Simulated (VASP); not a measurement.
# Ca3TiN (P6/mmm) in VASP: notebook

Runs on Ca3TiN. Level: PBE. Tasks: single point, relaxation of cell and atoms.

Everything below comes from runs of VASP 6.6.1. Logs are shortened: lines on timing, memory, paths and dates and some standing lists are left out, and cuts for length are marked.

## (1) The cell of the first run

Symmetry: P6/mmm, No. 191, hexagonal system. The conventional cell has a = 7.074 Å, b = 7.074 Å, c = 3.787 Å, α = 90.00°, β = 90.00°, γ = 120.00°. Within 4.6 Å of Ca (site symmetry mmm) lie 6 Ca at 3.54 to 3.79 Å and 2 Ti at 3.54 Å and 4 N at 4.01 Å. Ti (site symmetry 6/mmm) has 2 N at 1.89 Å within 2.5 Å. Within 2.5 Å of N (site symmetry 6/mmm) lie 2 Ti at 1.89 Å.

The cell was generated, and may not be a known phase.

## (2) Single point, PBE

INCAR reads:

```
PREC = Accurate
ENCUT = 520
EDIFF = 1E-6
ISMEAR = 0
SIGMA = 0.1
LREAL = False
LASPH = True
NELM = 100
ALGO = Normal
ISIF = 2
LWAVE = False
LCHARG = False
GGA = PE
NBANDS = 32
```

KPOINTS reads:

```
Automatic mesh
0
Gamma
  6 6 10
```

POSCAR reads:

```
Ca3TiN
1.0
    7.0740019468      0.0000000000      0.0000000000
   -3.5370009734      6.1262653923      0.0000000000
    0.0000000000      0.0000000000      3.7873659206
Ca Ti N
3 1 1
Direct
    0.5000000000      0.0000000000      0.5000000000
    0.0000000000      0.5000000000      0.5000000000
    0.5000000000      0.5000000000      0.5000000000
    0.0000000000      0.0000000000      0.5000000000
    0.0000000000      0.0000000000      0.0000000000
```

Potentials or basis: VASP PAW PBE potentials, release 64 (Ca_sv, Ti_sv, N).

Started as:

```console
> cat potpaw_PBE.64/Ca_sv/POTCAR potpaw_PBE.64/Ti_sv/POTCAR potpaw_PBE.64/N/POTCAR > POTCAR
> mpirun -np 1 vasp_std > vasp.out
```

OUTCAR:

```text
PREC = Accurate
   ENCUT = 520
   EDIFF = 1E-6
   ISMEAR = 0
   LREAL = False
   LASPH = True
   NELM = 100
   ISIF = 2
   GGA = PE

 ion  position               nearest neighbor table
   1  0.500  0.000  0.500-
   2  0.000  0.500  0.500-
   3  0.500  0.500  0.500-
   4  0.000  0.000  0.500-   5 1.89   5 1.89
   5  0.000  0.000  0.000-   4 1.89   4 1.89

  LATTYP: Found a hexagonal cell.
 ALAT       =     7.0740019468
 C/A-ratio  =     0.5353922644

  Lattice vectors:

 A1 = (   7.0740019468,   0.0000000000,   0.0000000000)
 A2 = (  -3.5370009734,   6.1262653923,   0.0000000000)
 A3 = (   0.0000000000,   0.0000000000,   3.7873659206)

Analysis of symmetry for initial positions (statically):
=====================================================================
 Subroutine PRICEL returns:
 Original cell was already a primitive cell.

 Routine SETGRP: Setting up the symmetry group for a
 hexagonal supercell.

 Subroutine GETGRP returns: Found 24 space group operations
 (whereof 24 operations were pure point group operations)
 out of a pool of 24 trial point group operations.

The static configuration has the point symmetry D_6h.

Analysis of symmetry for dynamics (positions and initial velocities):
=====================================================================
 Subroutine PRICEL returns:
 Original cell was already a primitive cell.

 Routine SETGRP: Setting up the symmetry group for a
 hexagonal supercell.

 Subroutine GETGRP returns: Found 24 space group operations
 (whereof 24 operations were pure point group operations)
 out of a pool of 24 trial point group operations.

The dynamic configuration has the point symmetry D_6h.

 Subroutine INISYM returns: Found 24 space group operations
 (whereof 24 operations are pure point group operations),
 and found     1 'primitive' translations

----------------------------------------------------------------------------------------

                                     Primitive cell

  volume of cell :     164.1339

  direct lattice vectors                    reciprocal lattice vectors
     7.074001947  0.000000000  0.000000000     0.141362698  0.081615792  0.000000000
    -3.537000973  6.126265392  0.000000000     0.000000000  0.163231583  0.000000000
     0.000000000  0.000000000  3.787365921     0.000000000  0.000000000  0.264035750

  length of vectors
[... 87 lines left out ...]
   NELM   =    100;   NELMIN=  2; NELMDL= -5     # of ELM steps
   EDIFF  = 0.1E-05   stopping-criterion for ELM
   LREAL  =      F    real-space projection
   EDIFFG = 0.1E-04   stopping-criterion for IOM
   NSW    =      0    number of steps for IOM
   IBRION =     -1    ionic relax: 0-MD 1-quasi-New 2-CG
   NFREE  =      0    steps in history (QN), initial steepest desc. (CG)
   ISIF   =      2    stress and relaxation
   ISYM   =      2    0-nonsym 1-usesym 2-fastsym
   POTIM  = 0.5000    time-step for ionic-motion
   TEBEG  =    0.0;   TEEND  =   0.0 temperature during run
   PSTRESS=    0.0 pullay stress
   NELECT =      47.0000    total number of electrons
   NUPDOWN=      -1.0000    fix difference up-down
   EMIN   =  10.00;   EMAX   =-10.00  energy-range for DOS
   EFERMI =   0.00;   METHOD = LEGACY
   ISMEAR =     0;   SIGMA  =   0.10  broadening in eV -4-tet -1-fermi 0-gaus
   EFERMI_NEDOS =   21; number of points for ismear=-14 and -15
   IALGO  =     38    algorithm
   IMIX   =      4    mixing-type and parameters
     AMIX     =   0.40;   BMIX     =  1.00
     AMIX_MAG =   1.60;   BMIX_MAG =  1.00
  volume/ion in A,a.u.               =      32.83       221.53
  Fermi-wavevector in a.u.,A,eV,Ry     =   1.079049  2.039108 15.841914  1.164348
  Thomas-Fermi vector in A             =   2.215004
   LORBIT       =      0    0 simple, 1 ext, 2 COOP (PROOUT), +10 PAW based schemes
   GGA     = PE    functional components
   LHFCALC =     F    Hartree Fock is set to
   AEXX    =    0.0000 exact exchange contribution
   IVDW    =     0    specifies the selected vdW correction
   LEPSILON=     F    determine dielectric tensor
   LRPA    =     F    only Hartree local field effects (RPA)
 non-spin polarized calculation
 Gauss-broadening in eV      SIGMA  =   0.10
  energy-cutoff  :      520.00
  volume of cell :      164.13
 maximum number of plane-waves:      4478
 NGX is ok and might be reduce to    54

 number of electron      47.0000001 magnetization

 Free energy of the ion-electron system (eV)
  ---------------------------------------------------
  ext. energy  EPLUGINS =         0.00000000
  ---------------------------------------------------
  free energy    TOTEN  =       -20.47559364 eV

  energy without entropy =      -20.45003364  energy(sigma->0) =      -20.46281364

 E-fermi :   2.2620     XC(G=0):  -8.0472

 val. band max:        2.2520792786   @ k =   0.1667  -0.0000   0.5000
 cond. band min:       2.2651358598   @ k =   0.1667  -0.0000   0.4000
 fundamental gap:      0.0130565812
 Fermi energy:         2.2620281582

 k-point     1 :       0.0000    0.0000    0.0000
  band No.  band energies     occupation
      1     -54.8566      2.00000
      2     -39.8071      2.00000
      3     -39.7823      2.00000
      4     -39.7823      2.00000
      5     -31.2584      2.00000
      6     -31.2584      2.00000
[... 829 lines left out ...]
     31       4.1700      0.00000
     32       4.3101      0.00000

 [... further k-points ...]

------------------------ aborting loop because EDIFF is reached ----------------------------------------

  FORCE on cell =-STRESS in cart. coord.  units (eV):
  Direction    XX          YY          ZZ          XY          YZ          ZX
  --------------------------------------------------------------------------------------
  -------------------------------------------------------------------------------------
  Total       -0.0356439     -0.0356439      0.1362848      0.0000000      0.0000000      0.0000000
  in kB       -0.3479349     -0.3479349      1.3303307      0.0000000      0.0000000      0.0000000
  external PRESSURE =       0.2114870 kB  Pullay stress =       0.0000000 kB

 VOLUME and BASIS-vectors are now :
 -----------------------------------------------------------------------------
  energy-cutoff  :      520.00
  volume of cell :      164.13
      direct lattice vectors                 reciprocal lattice vectors
     7.074001947  0.000000000  0.000000000     0.141362698  0.081615792  0.000000000
    -3.537000973  6.126265392  0.000000000     0.000000000  0.163231583  0.000000000
     0.000000000  0.000000000  3.787365921     0.000000000  0.000000000  0.264035750

 POSITION                                       TOTAL-FORCE (eV/Angst)
 -----------------------------------------------------------------------------------
      3.53700      0.00000      1.89368         0.000000      0.000000      0.000000
     -1.76850      3.06313      1.89368        -0.000000      0.000000      0.000000
      1.76850      3.06313      1.89368         0.000000      0.000000      0.000000
      0.00000      0.00000      1.89368         0.000000      0.000000      0.000000
      0.00000      0.00000      0.00000         0.000000      0.000000      0.000000
 -----------------------------------------------------------------------------------
    total drift:                                0.000000     -0.000000      0.000000

  FREE ENERGIE OF THE ION-ELECTRON SYSTEM (eV)
  ---------------------------------------------------
  free  energy   TOTEN  =       -20.4755936438 eV

  energy  without entropy=      -20.4500336359  energy(sigma->0) =      -20.46281364
```

OSZICAR:

```text
N       E                     dE             d eps       ncg     rms          rms(c)
DAV:   1     0.493767272649E+03    0.49377E+03   -0.22699E+04  2696   0.138E+03
DAV:   2     0.292510197990E+02   -0.46452E+03   -0.45270E+03  2792   0.433E+02
DAV:   3    -0.217494338976E+02   -0.51000E+02   -0.49489E+02  4376   0.106E+02
DAV:   4    -0.270181505628E+02   -0.52687E+01   -0.51910E+01  4312   0.314E+01
DAV:   5    -0.274018074145E+02   -0.38366E+00   -0.38273E+00  4056   0.686E+00    0.181E+01
DAV:   6    -0.263826501382E+02    0.10192E+01   -0.97292E+01  3512   0.345E+01    0.274E+01
DAV:   7    -0.219453520555E+02    0.44373E+01   -0.92420E+01  3808   0.327E+01    0.895E+00
DAV:   8    -0.211787288010E+02    0.76662E+00   -0.46142E+00  3464   0.704E+00    0.616E+00
DAV:   9    -0.205275959775E+02    0.65113E+00   -0.44004E+00  3880   0.915E+00    0.277E+00
DAV:  10    -0.204817003166E+02    0.45896E-01   -0.35084E-01  3552   0.222E+00    0.142E+00
DAV:  11    -0.204765301372E+02    0.51702E-02   -0.60382E-02  3920   0.942E-01    0.566E-01
DAV:  12    -0.204762871708E+02    0.24297E-03   -0.19020E-02  3752   0.607E-01    0.200E-01
DAV:  13    -0.204755471219E+02    0.74005E-03   -0.20120E-03  3664   0.183E-01    0.652E-02
DAV:  14    -0.204756252881E+02   -0.78166E-04   -0.66333E-04  4144   0.125E-01    0.461E-02
DAV:  15    -0.204755957871E+02    0.29501E-04   -0.12870E-04  3672   0.438E-02    0.107E-02
DAV:  16    -0.204755942540E+02    0.15331E-05   -0.12688E-05  2976   0.164E-02    0.443E-03
DAV:  17    -0.204755936438E+02    0.61022E-06   -0.14398E-06  2704   0.596E-03
   1 F= -.20475594E+02 E0= -.20462814E+02  d E =-.255600E-01
```

Wall time 3.6 min (1 thread of Intel Xeon Platinum 8488C (Sapphire Rapids), shared host); peak memory 0.4 GiB.

Results:

| Quantity | Value |
| --- | --- |
| Free energy | -20.4756 eV |
| Pressure | 0.0 GPa |
| Band gap on the k mesh | zero (an odd number of electrons rules out a gap without spin polarisation) |

Levels at points of the mesh, in eV from the Fermi level:
```
           k point  band 21  band 22  band 23  band 24  band 25  band 26
(0.00, 0.00, 0.00)    -0.84    -0.84    -0.59    -0.48     0.18     0.89
(0.50, 0.00, 0.00)    -1.03    -0.70    -0.50     0.04     0.44     0.58
(0.00, 0.00, 0.50)    -1.87    -0.20    -0.18    -0.09    -0.09     0.11
(0.50, 0.00, 0.50)    -0.88    -0.65    -0.15     0.16     0.36     0.41
```

## (3) Relaxation of cell and atoms, PBE

This run uses another cell than the first one, of 32.67 Å³/atom.

INCAR reads:

```
SYSTEM = Ca3TiN
  PREC = Accurate
  ENCUT = 600
  EDIFF = 1E-6
  ISMEAR = 0
  SIGMA = 0.1
  LREAL = .False.
  LASPH = .True.
  NELM = 100
  ALGO = Normal
  ISIF = 3
  LWAVE = .False.
  LCHARG = .False.
  GGA = PE
  IBRION = 2
  NSW = 100
  EDIFFG = -0.01
```

KPOINTS reads:

```
Automatic mesh
0
Gamma
  6 6 10
  0 0 0
```

Edit POSCAR of step 2 so:

```diff
@@ -2,5 +2,5 @@
 1.0
-    7.0740019468      0.0000000000      0.0000000000
-   -3.5370009734      6.1262653923      0.0000000000
-    0.0000000000      0.0000000000      3.7873659206
+    7.0521678839      0.0000000000      0.0000000000
+   -3.5260839420      6.1073565392      0.0000000000
+    0.0000000000      0.0000000000      3.7923365482
 Ca Ti N
```

Potentials or basis: VASP PAW PBE potentials, release 64 (Ca_sv, Ti_sv, N).

Started as:

```console
> cat potpaw_PBE.64/Ca_sv/POTCAR potpaw_PBE.64/Ti_sv/POTCAR potpaw_PBE.64/N/POTCAR > POTCAR
> mpirun -np 1 vasp_std > vasp.out
```

It took 11 min on 1 thread of Intel Xeon Platinum 8488C (Sapphire Rapids), shared host; peak memory 0.46 GiB.

Results (log left out):

| Quantity | Value |
| --- | --- |
| Free energy | -20.4766 eV |
| Relaxed volume | 32.86 Å³/atom |
| Relaxed cell | a = 7.074 Å, b = 7.074 Å, c = 3.791 Å, α = 90.00°, β = 90.00°, γ = 120.00° |
| Space group after relaxing (to 0.1 Å) | P6/mmm (No. 191) |
| Energy gained by relaxing | 0.1 meV/atom |
| Ionic steps | 6 |
| Pressure after relaxing | 0.0 GPa |
| Band gap on the k mesh | zero (an odd number of electrons rules out a gap without spin polarisation) |

Step by step:
```
step  energy change (eV)  largest force (eV/Å)  pressure (GPa)  volume (Å³)
   1              0.0000                0.0000            0.06       163.34
   2             -0.0003                0.0000            0.07       163.62
   3             -0.0003                0.0000            0.07       163.68
   4             -0.0003                0.0000            0.08       163.82
   5             -0.0003                0.0000            0.07       163.73
   6             -0.0004                0.0000           -0.03       164.29
```

Final structure:
```cif
data_structure
_symmetry_space_group_name_H-M 'P 1'
_symmetry_Int_Tables_number 1
_cell_length_a 7.0744
_cell_length_b 7.0744
_cell_length_c 3.7905
_cell_angle_alpha 90.000
_cell_angle_beta 90.000
_cell_angle_gamma 120.000
_cell_volume 164.29
loop_
_atom_site_label
_atom_site_type_symbol
_atom_site_fract_x
_atom_site_fract_y
_atom_site_fract_z
_atom_site_occupancy
Ca1 Ca 0.50000 0.00000 0.50000 1
Ca2 Ca 0.00000 0.50000 0.50000 1
Ca3 Ca 0.50000 0.50000 0.50000 1
Ti1 Ti 0.00000 0.00000 0.50000 1
N1 N 0.00000 0.00000 0.00000 1
```

Levels at points of the mesh, in eV from the Fermi level:
```
           k point  band 21  band 22  band 23  band 24  band 25  band 26
(0.00, 0.00, 0.00)    -0.84    -0.84    -0.59    -0.49     0.18     0.89
(0.50, 0.00, 0.00)    -1.03    -0.70    -0.51     0.04     0.44     0.59
(0.00, 0.00, 0.50)    -1.87    -0.20    -0.19    -0.09    -0.09     0.11
(0.50, 0.00, 0.50)    -0.88    -0.66    -0.15     0.16     0.36     0.41
```
